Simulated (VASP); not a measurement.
# Rh (P2_13) in VASP: further runs

The runs below take Rh through relaxation of cell and atoms, single point, with PBE.

Everything below comes from runs of VASP 6.6.1. Logs are shortened: lines on timing, memory, paths and dates and some standing lists are left out, and cuts for length are marked.

## Step 1: The cell of the first run

It takes space group P2_13 (No. 198, cubic). Conventional cell: a = 4.001 Å, b = 4.001 Å, c = 4.001 Å, α = 90.00°, β = 90.00°, γ = 90.00°. Rh (site symmetry 3) has 12 Rh at 2.68 to 3.01 Å within 3.5 Å.

## Step 2: Relaxation of cell and atoms, PBE

INCAR

```
SYSTEM = Rh
PREC = Accurate
ENCUT = 600
EDIFF = 1E-6
ISMEAR = 0
SIGMA = 0.1
LREAL = .False.
LASPH = .True.
NELM = 100
ALGO = Normal
ISIF = 3
LWAVE = .False.
LCHARG = .False.
GGA = PE
IBRION = 2
NSW = 90
EDIFFG = -0.04
```

KPOINTS

```
regular mesh
0
Gamma
  4 4 4
  0 0 0
```

POSCAR

```
Rh
1.0
    4.0011782873      0.0000000000      0.0000000000
    0.0000000000      4.0011782873      0.0000000000
    0.0000000000      0.0000000000      4.0011782873
Rh
4
Direct
    0.0300000000      0.0300000000      0.0300000000
    0.4700000000      0.9700000000      0.5300000000
    0.5300000000      0.4700000000      0.9700000000
    0.9700000000      0.5300000000      0.4700000000
```

Potentials or basis: VASP PAW PBE potentials, release 64 (Rh_pv).

Started as:

```bash
cat potpaw_PBE.64/Rh_pv/POTCAR > POTCAR
mpirun -np 1 vasp_std > vasp.out
```

OUTCAR:

```text
SYSTEM = Rh
   PREC = Accurate
   ENCUT = 600
   EDIFF = 1E-6
   ISMEAR = 0
   LREAL = .False.
   LASPH = .True.
   NELM = 100
   ISIF = 3
   GGA = PE
   IBRION = 2
   NSW = 90
   EDIFFG = -0.04

 ion  position               nearest neighbor table
   1  0.030  0.030  0.030-   2 2.68   3 2.68   4 2.68   2 2.68   4 2.68   3 2.68   4 3.01   4 3.01
                             2 3.01   3 3.01   2 3.01   3 3.01
   2  0.470  0.970  0.530-   1 2.68   3 2.68   4 2.68   1 2.68   3 2.68   4 2.68   1 3.01   3 3.01
                             1 3.01   3 3.01   4 3.01   4 3.01
   3  0.530  0.470  0.970-   1 2.68   2 2.68   4 2.68   4 2.68   2 2.68   1 2.68   2 3.01   1 3.01
                             1 3.01   2 3.01   4 3.01   4 3.01
   4  0.970  0.530  0.470-   1 2.68   2 2.68   3 2.68   3 2.68   1 2.68   2 2.68   3 3.01   1 3.01
                             3 3.01   2 3.01   1 3.01   2 3.01

  LATTYP: Found a simple cubic cell.
 ALAT       =     4.0011782873

  Lattice vectors:

 A1 = (   4.0011782873,   0.0000000000,   0.0000000000)
 A2 = (   0.0000000000,   4.0011782873,   0.0000000000)
 A3 = (   0.0000000000,   0.0000000000,   4.0011782873)

Analysis of symmetry for initial positions (statically):
=====================================================================
 Subroutine PRICEL returns:
 Original cell was already a primitive cell.

 Routine SETGRP: Setting up the symmetry group for a
 simple cubic supercell.

 Subroutine GETGRP returns: Found 12 space group operations
 (whereof  3 operations were pure point group operations)
 out of a pool of 48 trial point group operations.

The static configuration has the point symmetry C_3 .
 The point group associated with its full space group is T   .

Analysis of symmetry for dynamics (positions and initial velocities):
=====================================================================
 Subroutine PRICEL returns:
 Original cell was already a primitive cell.

 Routine SETGRP: Setting up the symmetry group for a
 simple cubic supercell.

 Subroutine GETGRP returns: Found 12 space group operations
 (whereof  3 operations were pure point group operations)
 out of a pool of 48 trial point group operations.

The dynamic configuration has the point symmetry C_3 .
 The point group associated with its full space group is T   .

 Subroutine INISYM returns: Found 12 space group operations
 (whereof  3 operations are pure point group operations),
 and found     1 'primitive' translations

----------------------------------------------------------------------------------------

                                     Primitive cell

[... 78 lines left out ...]
   ENCUT  =  600.0 eV  44.10 Ry    6.64 a.u.   7.99  7.99  7.99*2*pi/ulx,y,z
   NELM   =    100;   NELMIN=  2; NELMDL= -5     # of ELM steps
   EDIFF  = 0.1E-05   stopping-criterion for ELM
   LREAL  =      F    real-space projection
   EDIFFG = -.4E-01   stopping-criterion for IOM
   NSW    =     90    number of steps for IOM
   IBRION =      2    ionic relax: 0-MD 1-quasi-New 2-CG
   NFREE  =      1    steps in history (QN), initial steepest desc. (CG)
   ISIF   =      3    stress and relaxation
   ISYM   =      2    0-nonsym 1-usesym 2-fastsym
   POTIM  = 0.5000    time-step for ionic-motion
   TEBEG  =    0.0;   TEEND  =   0.0 temperature during run
   PSTRESS=    0.0 pullay stress
   NELECT =      60.0000    total number of electrons
   NUPDOWN=      -1.0000    fix difference up-down
   EMIN   =  10.00;   EMAX   =-10.00  energy-range for DOS
   EFERMI =   0.00;   METHOD = LEGACY
   ISMEAR =     0;   SIGMA  =   0.10  broadening in eV -4-tet -1-fermi 0-gaus
   EFERMI_NEDOS =   21; number of points for ismear=-14 and -15
   IALGO  =     38    algorithm
   IMIX   =      4    mixing-type and parameters
     AMIX     =   0.40;   BMIX     =  1.00
     AMIX_MAG =   1.60;   BMIX_MAG =  1.00
  volume/ion in A,a.u.               =      16.01       108.07
  Fermi-wavevector in a.u.,A,eV,Ry     =   1.601784  3.026933 34.908640  2.565713
  Thomas-Fermi vector in A             =   2.698708
   LORBIT       =      0    0 simple, 1 ext, 2 COOP (PROOUT), +10 PAW based schemes
   GGA     = PE    functional components
   LHFCALC =     F    Hartree Fock is set to
   AEXX    =    0.0000 exact exchange contribution
   IVDW    =     0    specifies the selected vdW correction
   LEPSILON=     F    determine dielectric tensor
   LRPA    =     F    only Hartree local field effects (RPA)
 conjugate gradient relaxation of ions
 non-spin polarized calculation
 Gauss-broadening in eV      SIGMA  =   0.10
  energy-cutoff  :      600.00
  volume of cell :       64.06
 maximum number of plane-waves:      2176
   NGX = 15   NGY = 15   NGZ = 15

--------------------------------------- Ionic step        1  -------------------------------------------

 number of electron      59.9999971 magnetization

 Free energy of the ion-electron system (eV)
  ---------------------------------------------------
  ext. energy  EPLUGINS =         0.00000000
  ---------------------------------------------------
  free energy    TOTEN  =       -27.80062498 eV

  energy without entropy =      -27.74267537  energy(sigma->0) =      -27.77165018

 E-fermi :   9.4512     XC(G=0): -13.0370

 val. band max:        9.4508425580   @ k =   0.5000   0.0000   0.0000
 cond. band min:       9.5037399749   @ k =   0.2500   0.2500   0.0000
 fundamental gap:      0.0528974169
 Fermi energy:         9.4511774512

 k-point     1 :       0.0000    0.0000    0.0000
  band No.  band energies     occupation
      1     -37.2190      2.00000
      2     -37.2190      2.00000
      3     -37.2190      2.00000
      4     -36.9676      2.00000
      5     -36.9676      2.00000
      6     -36.9676      2.00000
[... 525 lines left out ...]
  FREE ENERGIE OF THE ION-ELECTRON SYSTEM (eV)
  ---------------------------------------------------
  free  energy   TOTEN  =       -28.1981372429 eV

  energy  without entropy=      -28.1462546353  energy(sigma->0) =      -28.17219594

[... ionic steps 4 to 7 ...]

--------------------------------------- Ionic step        8  -------------------------------------------

 number of electron      59.9999994 magnetization

------------------------ aborting loop because EDIFF is reached ----------------------------------------
[... 71 lines left out ...]
--------------------------------------- Ionic step       10  -------------------------------------------

 number of electron      60.0000018 magnetization

 Free energy of the ion-electron system (eV)
  ---------------------------------------------------
  ext. energy  EPLUGINS =         0.00000000
  ---------------------------------------------------
  free energy    TOTEN  =       -28.86007109 eV

  energy without entropy =      -28.80471547  energy(sigma->0) =      -28.83239328

 E-fermi :  11.5145     XC(G=0): -13.8331

 val. band max:       11.3732123284   @ k =   0.5000   0.5000   0.2500
 cond. band min:      11.5213055335   @ k =   0.2500   0.2500   0.0000
 fundamental gap:      0.1480932051
 Fermi energy:        11.5145110054

 k-point     1 :       0.0000    0.0000    0.0000
  band No.  band energies     occupation
      1     -35.5042      2.00000
      2     -35.5042      2.00000
      3     -35.5042      2.00000
      4     -35.1232      2.00000
      5     -35.1232      2.00000
      6     -35.1232      2.00000
[... 449 lines left out ...]
  FREE ENERGIE OF THE ION-ELECTRON SYSTEM (eV)
  ---------------------------------------------------
  free  energy   TOTEN  =       -28.8600710873 eV

  energy  without entropy=      -28.8047154716  energy(sigma->0) =      -28.83239328

 reached required accuracy - stopping structural energy minimisation
```

OSZICAR:

```text
N       E                     dE             d eps       ncg     rms          rms(c)
DAV:   1     0.796598428826E+03    0.79660E+03   -0.39593E+04   792   0.208E+03
DAV:   2    -0.231514617199E+01   -0.79891E+03   -0.78433E+03   820   0.614E+02
DAV:   3    -0.291873056057E+02   -0.26872E+02   -0.25140E+02   872   0.113E+02
[... 101 lines left out ...]
DAV:   5    -0.288602803738E+02   -0.25204E-02   -0.32435E-03   836   0.392E-01    0.680E-02
DAV:   6    -0.288600952228E+02    0.18515E-03   -0.15468E-04   812   0.110E-01    0.206E-02
DAV:   7    -0.288600746868E+02    0.20536E-04   -0.15588E-05   836   0.352E-02    0.521E-03
DAV:   8    -0.288600713566E+02    0.33302E-05   -0.11350E-06   400   0.103E-02    0.125E-03
DAV:   9    -0.288600710873E+02    0.26924E-06   -0.17376E-07   396   0.358E-03
  10 F= -.28860071E+02 E0= -.28832393E+02  d E =-.547571E-01
```

CONTCAR:

```text
Rh
   1.00000000000000
     3.8399692941614152   -0.0000000000000000   -0.0000000000000000
    -0.0000000000000000    3.8399692941614152    0.0000000000000000
     0.0000000000000000    0.0000000000000000    3.8399692941614152
  Rh
     4
Direct
     0.0004359476495039    0.0004359476495037    0.0004359476495039
     0.4995640523504962    0.9995640523504962    0.5004359476495038
     0.5004359476495038    0.4995640523504962    0.9995640523504962
     0.9995640523504962    0.5004359476495038    0.4995640523504962

  0.00000000E+00  0.00000000E+00  0.00000000E+00
  0.00000000E+00  0.00000000E+00  0.00000000E+00
  0.00000000E+00  0.00000000E+00  0.00000000E+00
  0.00000000E+00  0.00000000E+00  0.00000000E+00
```

Wall time 69 s (1 thread of Intel Xeon 6975P-C (Granite Rapids), shared host); peak memory 0.19 GiB.

What came out:

```
Free energy                           : -28.8601 eV
Relaxed volume                        : 14.16 Å³/atom
Relaxed cell                          : a = 3.840 Å, b = 3.840 Å, c = 3.840 Å, α = 90.00°, β = 90.00°, γ = 90.00°
Space group after relaxing (to 0.1 Å) : Fm-3m (No. 225)
Energy gained by relaxing             : 264.9 meV/atom
Ionic steps                           : 10
Pressure after relaxing               : -0.5 GPa
Largest force after relaxing          : 0.026 eV/Å
Band gap on the k mesh                : zero (bands 30 and 31 overlap by 1.98 eV)
```

Forces on the atoms (eV/Å):
```
Rh  -0.015 -0.015 -0.015
Rh   0.015  0.015 -0.015
Rh  -0.015  0.015  0.015
Rh   0.015 -0.015  0.015
```

The path:
```tsv
step	energy change (eV)	largest force (eV/Å)	pressure (GPa)	volume (Å³)
1	0.0000	0.7884	-17.12	64.06
2	0.7286	2.5501	56.42	49.47
3	-0.3975	1.3660	1.12	57.95
4	-0.3985	1.3933	2.12	57.71
5	-0.7449	1.2929	3.30	56.54
6	-0.7138	1.1332	20.21	53.10
7	-0.9968	0.4355	7.35	55.07
8	-1.0047	0.2190	8.78	54.76
9	-0.7902	0.2364	-16.00	61.14
10	-1.0594	0.0256	-0.45	56.62
```

Final structure:
```yaml
crystal:
  lattice:
    - [3.83997, 0.00000, 0.00000]
    - [0.00000, 3.83997, 0.00000]
    - [0.00000, 0.00000, 3.83997]
  atoms:
    - { symbol: Rh, position: [0.00044, 0.00044, 0.00044] }
    - { symbol: Rh, position: [0.49956, 0.99956, 0.50044] }
    - { symbol: Rh, position: [0.50044, 0.49956, 0.99956] }
    - { symbol: Rh, position: [0.99956, 0.50044, 0.49956] }
```

Caveat: the k points lie up to 0.41 Å⁻¹ apart in the final cell, too coarse for converged energies and pressures of a metal.

## Step 3: Single point, PBE

INCAR

```
SYSTEM = Rh
PREC     = Accurate       ! precision mode
ENCUT    = 500            ! plane-wave cutoff, eV
EDIFF    = 1E-6           ! SCF threshold, eV
ISMEAR   = 0              ! smearing method
SIGMA    = 0.1            ! smearing width, eV
LREAL    = .False.        ! projectors in reciprocal space
LASPH    = .True.         ! aspherical terms in the spheres
NELM     = 120            ! most SCF steps
ALGO     = Normal         ! electronic algorithm
ISIF     = 2              ! what is computed and relaxed
LWAVE    = .False.        ! write WAVECAR
LCHARG   = .False.        ! write CHGCAR
GGA      = PE             ! functional
NBANDS   = 38             ! bands
GGA_COMPAT= .False.
```

KPOINTS is that of step 2.

POSCAR is that of step 2.

Potentials or basis: VASP PAW PBE potentials, release 64 (Rh_pv).

Started as:

```bash
cat potpaw_PBE.64/Rh_pv/POTCAR > POTCAR
mpirun -np 1 vasp_std > vasp.out
```

OUTCAR:

```text
SYSTEM = Rh
   PREC = Accurate
   ENCUT = 500
   EDIFF = 1E-6
   ISMEAR = 0
   LREAL = .False.
   LASPH = .True.
   NELM = 120
   ISIF = 2
   GGA = PE

 ion  position               nearest neighbor table
   1  0.030  0.030  0.030-   2 2.68   3 2.68   4 2.68   2 2.68   4 2.68   3 2.68   4 3.01   4 3.01
                             2 3.01   3 3.01   2 3.01   3 3.01
   2  0.470  0.970  0.530-   1 2.68   3 2.68   4 2.68   1 2.68   3 2.68   4 2.68   1 3.01   3 3.01
                             1 3.01   3 3.01   4 3.01   4 3.01
   3  0.530  0.470  0.970-   1 2.68   2 2.68   4 2.68   4 2.68   2 2.68   1 2.68   2 3.01   1 3.01
                             1 3.01   2 3.01   4 3.01   4 3.01
   4  0.970  0.530  0.470-   1 2.68   2 2.68   3 2.68   3 2.68   1 2.68   2 2.68   3 3.01   1 3.01
[... 641 lines left out ...]
  -------------------------------------------------------------------------------------
  Total       -6.7786152     -6.7786152     -6.7786152      0.0000000     -0.0000000     -0.0000000
  in kB     -169.5461199   -169.5461199   -169.5461199      0.0000000     -0.0000000     -0.0000000
  external PRESSURE =    -169.5461199 kB  Pullay stress =       0.0000000 kB

 VOLUME and BASIS-vectors are now :
 -----------------------------------------------------------------------------
  energy-cutoff  :      500.00
  volume of cell :       64.06
      direct lattice vectors                 reciprocal lattice vectors
     4.001178287  0.000000000  0.000000000     0.249926379  0.000000000  0.000000000
     0.000000000  4.001178287  0.000000000     0.000000000  0.249926379  0.000000000
     0.000000000  0.000000000  4.001178287     0.000000000  0.000000000  0.249926379

 POSITION                                       TOTAL-FORCE (eV/Angst)
 -----------------------------------------------------------------------------------
      0.12004      0.12004      0.12004        -0.454756     -0.454756     -0.454756
      1.88055      3.88114      2.12062         0.454756      0.454756     -0.454756
      2.12062      1.88055      3.88114        -0.454756      0.454756      0.454756
      3.88114      2.12062      1.88055         0.454756     -0.454756      0.454756
 -----------------------------------------------------------------------------------
    total drift:                                0.000000      0.000000      0.000000

  FREE ENERGIE OF THE ION-ELECTRON SYSTEM (eV)
  ---------------------------------------------------
  free  energy   TOTEN  =       -27.8009856368 eV

  energy  without entropy=      -27.7430412301  energy(sigma->0) =      -27.77201343
```

It took 16 s on 1 thread of Intel Xeon Platinum 8488C (Sapphire Rapids), shared host; peak memory 0.17 GiB.

Results:

```yaml
Free_energy: -27.8010 eV
Pressure: -17.0 GPa
Largest_force: 0.788 eV/Å
Band_gap_on_the_k_mesh: zero (bands 30 and 31 overlap by 0.94 eV)
```

Forces in eV/Å, atoms in the order of the input:
```
Rh  -0.455 -0.455 -0.455
Rh   0.455  0.455 -0.455
Rh  -0.455  0.455  0.455
Rh   0.455 -0.455  0.455
```

Caveat: the k points lie up to 0.39 Å⁻¹ apart, too coarse for converged energies and pressures of a metal.

The gap in the log of VASP goes by the Fermi energy; the results here count the filled bands.